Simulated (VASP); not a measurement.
# Nb2C (P4/mmm) in VASP: a series of runs

Runs on Nb2C. Level: PBE. Tasks: single point.

Program: VASP 6.6.1. These are calculated values, not measurements. Logs are shortened: lines on timing, memory, paths and dates and some standing lists are left out, and cuts for length are marked.

**1. The cell of the first run**

It takes space group P4/mmm (No. 123, tetragonal). Conventional cell: a = 3.293 Å, b = 3.293 Å, c = 5.031 Å, α = 90.00°, β = 90.00°, γ = 90.00°. Within 3.1 Å of Nb (site symmetry 4/mmm) lie 4 C at 2.33 Å and 2 Nb at 2.52 Å. Nb (site symmetry 4/mmm) has 6 Nb at 2.52 to 3.29 Å within 3.3 Å. Within 3.1 Å of C (site symmetry 4/mmm) lie 4 Nb at 2.33 Å.

**2. Single point, PBE**

File INCAR:

```
  PREC = Accurate
  ENCUT = 520
  EDIFF = 1E-6
  ISMEAR = 0
  SIGMA = 0.1
  LREAL = False
  LASPH = True
  NELM = 100
  ALGO = Normal
  ISIF = 2
  LWAVE = False
  LCHARG = True
  GGA = PE
  LELF = True
  LVHAR = True
  NBANDS = 22
```

File KPOINTS:

```
Automatic mesh
0
Gamma
  6 6 4
```

File POSCAR:

```
Nb2C
1.0
    3.2927293400      0.0000000000      0.0000000000
    0.0000000000      3.2927293400      0.0000000000
    0.0000000000      0.0000000000      5.0312073800
Nb C
2 1
Direct
    0.5000000000      0.5000000000      0.5000000000
    0.5000000000      0.5000000000      0.0000000000
    0.0000000000      0.0000000000      0.5000000000
```

Potentials or basis: VASP PAW PBE potentials, release 64 (Nb_sv, C).

Started as:

```
> cat potpaw_PBE.64/Nb_sv/POTCAR potpaw_PBE.64/C/POTCAR > POTCAR
> mpirun -np 1 vasp_std > vasp.out
```

OUTCAR:

```text
PREC = Accurate
   ENCUT = 520
   EDIFF = 1E-6
   ISMEAR = 0
   LREAL = False
   LASPH = True
   NELM = 100
   ISIF = 2
   GGA = PE

 ion  position               nearest neighbor table
   1  0.500  0.500  0.500-   3 2.33   3 2.33   3 2.33   3 2.33   2 2.52   2 2.52
   2  0.500  0.500  0.000-   1 2.52   1 2.52
   3  0.000  0.000  0.500-   1 2.33   1 2.33   1 2.33   1 2.33

  LATTYP: Found a simple tetragonal cell.
 ALAT       =     3.2927293400
 C/A-ratio  =     1.5279747773

  Lattice vectors:

 A1 = (   3.2927293400,   0.0000000000,   0.0000000000)
 A2 = (   0.0000000000,   3.2927293400,   0.0000000000)
 A3 = (   0.0000000000,   0.0000000000,   5.0312073800)

Analysis of symmetry for initial positions (statically):
=====================================================================
 Subroutine PRICEL returns:
 Original cell was already a primitive cell.

 Routine SETGRP: Setting up the symmetry group for a
 simple tetragonal supercell.

 Subroutine GETGRP returns: Found 16 space group operations
 (whereof 16 operations were pure point group operations)
 out of a pool of 16 trial point group operations.

The static configuration has the point symmetry D_4h.

Analysis of symmetry for dynamics (positions and initial velocities):
=====================================================================
 Subroutine PRICEL returns:
 Original cell was already a primitive cell.

 Routine SETGRP: Setting up the symmetry group for a
 simple tetragonal supercell.

 Subroutine GETGRP returns: Found 16 space group operations
 (whereof 16 operations were pure point group operations)
 out of a pool of 16 trial point group operations.

The dynamic configuration has the point symmetry D_4h.

 Subroutine INISYM returns: Found 16 space group operations
 (whereof 16 operations are pure point group operations),
 and found     1 'primitive' translations

----------------------------------------------------------------------------------------

                                     Primitive cell

  volume of cell :      54.5487

  direct lattice vectors                    reciprocal lattice vectors
     3.292729340  0.000000000  0.000000000     0.303699423  0.000000000  0.000000000
     0.000000000  3.292729340  0.000000000     0.000000000  0.303699423  0.000000000
     0.000000000  0.000000000  5.031207380     0.000000000  0.000000000  0.198759448

  length of vectors
     3.292729340  3.292729340  5.031207380     0.303699423  0.303699423  0.198759448

  position of ions in fractional coordinates (direct lattice)
     0.500000000  0.500000000  0.500000000
     0.500000000  0.500000000  0.000000000
     0.000000000  0.000000000  0.500000000

  ion indices of the primitive-cell ions
   primitive index   ion index
                 1           1
                 2           2
                 3           3

----------------------------------------------------------------------------------------

 KPOINTS: Automatic mesh

Automatic generation of k-mesh.
 Grid dimensions read from file:
 generate k-points for:    6    6    4

 Generating k-lattice:

  Cartesian coordinates                     Fractional coordinates (reciprocal lattice)
     0.050616570  0.000000000  0.000000000     0.166666667  0.000000000  0.000000000
     0.000000000  0.050616570  0.000000000     0.000000000  0.166666667  0.000000000
     0.000000000  0.000000000  0.049689862     0.000000000  0.000000000  0.250000000

  Length of vectors
     0.050616570  0.050616570  0.049689862

  Shift w.r.t. Gamma in fractional coordinates (k-lattice)
     0.000000000  0.000000000  0.000000000

 Subroutine IBZKPT returns following result:
 ===========================================

 Found     30 irreducible k-points:

 Following reciprocal coordinates:
            Coordinates               Weight
  0.000000  0.000000  0.000000      1.000000
  0.166667  0.000000  0.000000      4.000000
  0.333333  0.000000  0.000000      4.000000
  0.500000  0.000000  0.000000      2.000000
  0.166667  0.166667  0.000000      4.000000
  0.333333  0.166667  0.000000      8.000000
[... 16 lines left out ...]
  0.333333  0.000000  0.500000      4.000000
  0.500000  0.000000  0.500000      2.000000
 [... further k-points ...]
   k-points           NKPTS =     30   k-points in BZ     NKDIM =     30   number of bands    NBANDS=     22
   number of dos      NEDOS =    301   number of ions     NIONS =      3
   total plane-waves  NPLWV =  23040
   dimension x,y,z NGX =    24 NGY =   24 NGZ =   40
   dimension x,y,z NGXF=    48 NGYF=   48 NGZF=   80
   ions per type =               2   1
   NGX,Y,Z   is equivalent  to a cutoff of  12.12, 12.12, 13.22 a.u.
   NGXF,Y,Z  is equivalent  to a cutoff of  24.23, 24.23, 26.43 a.u.
 SYSTEM =  unknown system
   PREC   = accura    normal or accurate (medium, high low for compatibility)
   ISTART =      0    job   : 0-new  1-cont  2-samecut
   ICHARG =      2    charge: 1-file 2-atom 10-const
   ISPIN  =      1    spin polarized calculation?
   LNONCOLLINEAR =      F non collinear calculations
   LSORBIT =      F    spin-orbit coupling
   LASPH  =      T    aspherical Exc in radial PAW
   ENCUT  =  520.0 eV  38.22 Ry    6.18 a.u.   6.12  6.12  9.35*2*pi/ulx,y,z
   NELM   =    100;   NELMIN=  2; NELMDL= -5     # of ELM steps
   EDIFF  = 0.1E-05   stopping-criterion for ELM
   LREAL  =      F    real-space projection
   EDIFFG = 0.1E-04   stopping-criterion for IOM
   NSW    =      0    number of steps for IOM
   IBRION =     -1    ionic relax: 0-MD 1-quasi-New 2-CG
   NFREE  =      0    steps in history (QN), initial steepest desc. (CG)
   ISIF   =      2    stress and relaxation
   ISYM   =      2    0-nonsym 1-usesym 2-fastsym
   POTIM  = 0.5000    time-step for ionic-motion
   TEBEG  =    0.0;   TEEND  =   0.0 temperature during run
   PSTRESS=    0.0 pullay stress
   NELECT =      30.0000    total number of electrons
   NUPDOWN=      -1.0000    fix difference up-down
   EMIN   =  10.00;   EMAX   =-10.00  energy-range for DOS
   EFERMI =   0.00;   METHOD = LEGACY
   ISMEAR =     0;   SIGMA  =   0.10  broadening in eV -4-tet -1-fermi 0-gaus
   EFERMI_NEDOS =   21; number of points for ismear=-14 and -15
   IALGO  =     38    algorithm
   IMIX   =      4    mixing-type and parameters
     AMIX     =   0.40;   BMIX     =  1.00
     AMIX_MAG =   1.60;   BMIX_MAG =  1.00
  volume/ion in A,a.u.               =      18.18       122.70
  Fermi-wavevector in a.u.,A,eV,Ry     =   1.341283  2.534658 24.477434  1.799041
  Thomas-Fermi vector in A             =   2.469529
   LORBIT       =      0    0 simple, 1 ext, 2 COOP (PROOUT), +10 PAW based schemes
   GGA     = PE    functional components
   LHFCALC =     F    Hartree Fock is set to
   AEXX    =    0.0000 exact exchange contribution
   IVDW    =     0    specifies the selected vdW correction
   LEPSILON=     F    determine dielectric tensor
   LRPA    =     F    only Hartree local field effects (RPA)
 non-spin polarized calculation
 Gauss-broadening in eV      SIGMA  =   0.10
  energy-cutoff  :      520.00
  volume of cell :       54.55
 maximum number of plane-waves:      1504
   NGX = 13   NGY = 13   NGZ = 19

 number of electron      29.9999999 magnetization

 Free energy of the ion-electron system (eV)
  ---------------------------------------------------
  ext. energy  EPLUGINS =         0.00000000
  ---------------------------------------------------
  free energy    TOTEN  =       -25.98031994 eV

  energy without entropy =      -25.96496500  energy(sigma->0) =      -25.97264247

 E-fermi :   7.8122     XC(G=0): -11.1394

 val. band max:        7.8110368290   @ k =   0.3333   0.3333   0.5000
 cond. band min:       7.8207574478   @ k =   0.1667   0.1667   0.5000
 fundamental gap:      0.0097206188
 Fermi energy:         7.8122196737

 k-point     1 :       0.0000    0.0000    0.0000
  band No.  band energies     occupation
      1     -47.3183      2.00000
      2     -46.8733      2.00000
      3     -24.4984      2.00000
      4     -23.2034      2.00000
      5     -23.2034      2.00000
      6     -22.8432      2.00000
[... 14 lines left out ...]
     21      12.4294      0.00000
     22      12.4294      0.00000

 k-point     2 :       0.1667    0.0000    0.0000
  band No.  band energies     occupation
      1     -47.3134      2.00000
      2     -46.8687      2.00000
      3     -24.4898      2.00000
      4     -23.2717      2.00000
      5     -23.1970      2.00000
      6     -22.9081      2.00000
[... 14 lines left out ...]
     21      12.1533      0.00000
     22      12.4521      0.00000

 k-point     3 :       0.3333    0.0000    0.0000
  band No.  band energies     occupation
      1     -47.3034      2.00000
      2     -46.8593      2.00000
      3     -24.4726      2.00000
      4     -23.4071      2.00000
      5     -23.1842      2.00000
      6     -23.0345      2.00000
[... 14 lines left out ...]
     21      12.4981      0.00000
     22      13.8620      0.00000

 k-point     4 :       0.5000    0.0000    0.0000
  band No.  band energies     occupation
      1     -47.2985      2.00000
      2     -46.8546      2.00000
      3     -24.4639      2.00000
      4     -23.4742      2.00000
      5     -23.1778      2.00000
      6     -23.0961      2.00000
[... 14 lines left out ...]
     21      12.5322      0.00000
     22      12.5711      0.00000

 k-point     5 :       0.1667    0.1667    0.0000
  band No.  band energies     occupation
      1     -47.3084      2.00000
      2     -46.8640      2.00000
      3     -24.4814      2.00000
      4     -23.2670      2.00000
      5     -23.2621      2.00000
      6     -22.9022      2.00000
[... 417 lines left out ...]
 k-point    22 :       0.1667    0.0000    0.5000
  band No.  band energies     occupation
      1     -47.1931      2.00000
      2     -46.9982      2.00000
      3     -23.3754      2.00000
      4     -23.2463      2.00000
      5     -23.1772      2.00000
      6     -23.1131      2.00000
[... 14 lines left out ...]
     21       9.9425      0.00000
     22      10.9948      0.00000

 k-point    23 :       0.3333    0.0000    0.5000
  band No.  band energies     occupation
      1     -47.1839      2.00000
      2     -46.9880      2.00000
      3     -23.3631      2.00000
      4     -23.2969      2.00000
      5     -23.2310      2.00000
      6     -23.1511      2.00000
[... 14 lines left out ...]
     21       9.9274      0.00000
     22      11.4019      0.00000

 k-point    24 :       0.5000    0.0000    0.5000
  band No.  band energies     occupation
      1     -47.1793      2.00000
      2     -46.9829      2.00000
      3     -23.3567      2.00000
      4     -23.3543      2.00000
      5     -23.2249      2.00000
      6     -23.2222      2.00000
[... 14 lines left out ...]
     21      11.1458      0.00000
     22      12.0887      0.00000

 [... further k-points ...]

------------------------ aborting loop because EDIFF is reached ----------------------------------------

  FORCE on cell =-STRESS in cart. coord.  units (eV):
  Direction    XX          YY          ZZ          XY          YZ          ZX
  --------------------------------------------------------------------------------------
  -------------------------------------------------------------------------------------
  Total       -8.9985269     -8.9985269      1.7995472      0.0000000      0.0000000      0.0000000
  in kB     -264.3003370   -264.3003370     52.8554214      0.0000000      0.0000000      0.0000000
  external PRESSURE =    -158.5817509 kB  Pullay stress =       0.0000000 kB

 VOLUME and BASIS-vectors are now :
 -----------------------------------------------------------------------------
  energy-cutoff  :      520.00
  volume of cell :       54.55
      direct lattice vectors                 reciprocal lattice vectors
     3.292729340  0.000000000  0.000000000     0.303699423  0.000000000  0.000000000
     0.000000000  3.292729340  0.000000000     0.000000000  0.303699423  0.000000000
     0.000000000  0.000000000  5.031207380     0.000000000  0.000000000  0.198759448

 POSITION                                       TOTAL-FORCE (eV/Angst)
 -----------------------------------------------------------------------------------
      1.64636      1.64636      2.51560         0.000000      0.000000      0.000000
      1.64636      1.64636      0.00000         0.000000      0.000000      0.000000
      0.00000      0.00000      2.51560         0.000000      0.000000      0.000000
 -----------------------------------------------------------------------------------
    total drift:                                0.000000     -0.000000     -0.000000

  FREE ENERGIE OF THE ION-ELECTRON SYSTEM (eV)
  ---------------------------------------------------
  free  energy   TOTEN  =       -25.9803199390 eV

  energy  without entropy=      -25.9649650028  energy(sigma->0) =      -25.97264247
```

Run time: 14 s. Hardware: 1 thread of Intel Xeon 6975P-C (Granite Rapids), shared host; peak memory 0.17 GiB.

Results:

```yaml
Free_energy: -25.9803 eV
Pressure: -15.9 GPa
Band_gap_on_the_k_mesh: zero (band 15 reaches 8.58 eV, above the bottom of band 16 at 7.22 eV)
```

Stress tensor (GPa, compression positive):
```
-26.43   0.00   0.00
  0.00 -26.43   0.00
  0.00   0.00   5.29
```

**3. Single point, PBE, collinear spin, ferromagnetic start**

This run uses another cell than the first one, of 16.84 Å³/atom, 0.926 times its volume.

File INCAR:

```
PREC = Accurate
ENCUT = 600
EDIFF = 1E-6
ISMEAR = 0
SIGMA = 0.1
LREAL = False
LASPH = True
NELM = 200
ALGO = Normal
ISIF = 2
LWAVE = False
LCHARG = False
ISPIN = 2
MAGMOM = 1 2 2
LORBIT = 11
LMAXMIX = 4
GGA = PE
NBANDS = 26
GGA_COMPAT = False
```

File KPOINTS:

```
regular mesh
0
Gamma
  16 16 8
```

File POSCAR:

```
Nb2C
1.0
    3.0107934089      0.0000000000      0.0000000000
    0.0000000000      3.0107934089      0.0000000000
    0.0000000000      0.0000000000      5.5737759876
Nb C
2 1
Direct
    0.5000000000      0.5000000000      0.5000000000
    0.5000000000      0.5000000000      0.0000000000
    0.0000000000      0.0000000000      0.5000000000
```

Potentials or basis: VASP PAW PBE potentials, release 64 (Nb_sv, C).

Started as:

```
> cat potpaw_PBE.64/Nb_sv/POTCAR potpaw_PBE.64/C/POTCAR > POTCAR
> mpirun -np 1 vasp_std > vasp.out
```

Run time: 8.7 min. Hardware: 1 thread of Intel Xeon 6975P-C, shared host; peak memory 0.57 GiB.

It converged, with:

| Quantity | Value |
| --- | --- |
| Free energy | -27.1698 eV |
| Pressure | -0.3 GPa |
| Band gap on the k mesh | zero (filled and empty bands overlap) |
| Net moment | 0.00 μB per cell |
| Valence electrons inside the program's atomic spheres | Nb 10.81, 10.59; C 2.36 |

Stress tensor (GPa, compression positive):
```
-0.31  0.00  0.00
 0.00 -0.31  0.00
 0.00  0.00 -0.21
```

Levels at points of the mesh, in eV from the Fermi level:
Spin up:
| k point | band 13 | band 14 | band 15 | band 16 | band 17 | band 18 |
| --- | --- | --- | --- | --- | --- | --- |
| (0.00, 0.00, 0.00) | -2.47 | -1.52 | 0.37 | 0.37 | 0.55 | 0.55 |
| (0.50, 0.00, 0.00) | -2.62 | -1.45 | 0.75 | 1.05 | 1.41 | 1.56 |
| (0.50, 0.50, 0.00) | -1.83 | -1.56 | -1.56 | -0.70 | 2.20 | 2.20 |
| (0.00, 0.00, 0.50) | -1.64 | -1.26 | 0.27 | 0.27 | 1.83 | 1.83 |
| (0.50, 0.00, 0.50) | -1.74 | -1.20 | 0.05 | 0.13 | 1.37 | 2.23 |
| (0.50, 0.50, 0.50) | -1.11 | -1.11 | 0.28 | 0.28 | 0.29 | 0.93 |
Spin down:
```tsv
k point	band 11	band 12	band 13	band 14	band 15	band 16	band 17	band 18	band 19	band 20
(0.00, 0.00, 0.00)	-2.95	-2.63	-2.47	-1.52	0.37	0.37	0.55	0.55	2.40	3.37
(0.50, 0.00, 0.00)	-4.95	-4.25	-2.62	-1.45	0.75	1.05	1.41	1.56	3.97	4.05
(0.50, 0.50, 0.00)	-2.50	-2.24	-1.83	-1.56	-1.56	-0.70	2.20	2.20	4.64	5.01
(0.00, 0.00, 0.50)	-2.39	-1.83	-1.64	-1.26	0.27	0.27	1.83	1.83	2.00	2.05
(0.50, 0.00, 0.50)	-4.40	-4.24	-1.74	-1.20	0.05	0.13	1.37	2.23	2.35	3.08
(0.50, 0.50, 0.50)	-2.10	-2.10	-1.11	-1.11	0.28	0.28	0.29	0.93	1.05	4.69
```
